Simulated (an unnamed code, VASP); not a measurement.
# CuH2 in VASP and in the unnamed code

```
Cu H
1.0
     3.18653    0.00000    0.00000
     0.00000    3.18653    0.00000
     0.00000    0.00000    2.82549
Cu H
1 2
Direct
  0.00000 0.00000 0.50000
  0.50000 0.00000 0.50000
  0.00000 0.50000 0.50000
```

Alike in both runs: task relaxation of cell and atoms; functional PBE; k mesh 14 × 14 × 16; occupations gaussian, width 0.1 eV; no spin polarisation.

```csv
,VASP,unnamed code
version,VASP 6.6.1,unnamed code
potentials or method,"VASP PAW PBE potentials, release 64 (Cu, H)","scalar-relativistic, plane waves, PAW"
plane-wave cutoff (eV),600,420
valence electrons in the cell,13,21
```

VASP gave:

| Item | Value |
| --- | --- |
| gap on the k mesh at the Fermi level, each at its own relaxed structure (eV) | none |
| relaxed volume (Å³/atom) | 9.56 |
| relaxed length of the cell vector where the two differ most in proportion (Å) | 2.815 |

**Question.** What did the unnamed code give for the same quantities?

**Answer.** gap on the k mesh at the Fermi level, each at its own relaxed structure (eV): none; relaxed volume (Å³/atom): 9.47; relaxed length of the cell vector where the two differ most in proportion (Å): 2.797.

A gap of «none» marks a metal or a gap that the smearing closes. VASP's potentials hold 13 valence electrons a cell and the unnamed code's 21, so a difference there can come from the potentials and not from the codes.

How long it took:

- unnamed code: 23 s of wall time on 1 thread of an Intel Xeon Platinum 8488C (Sapphire Rapids), started by `dft run input.yaml --threads 1 --pin off --max-ram 2560MiB --backend cpu --events-out ev --progress --plain --runs-dir out`.

Each run was timed once on a shared host, so it is rough. The unnamed code's time covers its whole relaxation, of 4 steps. The unnamed code was a development build.
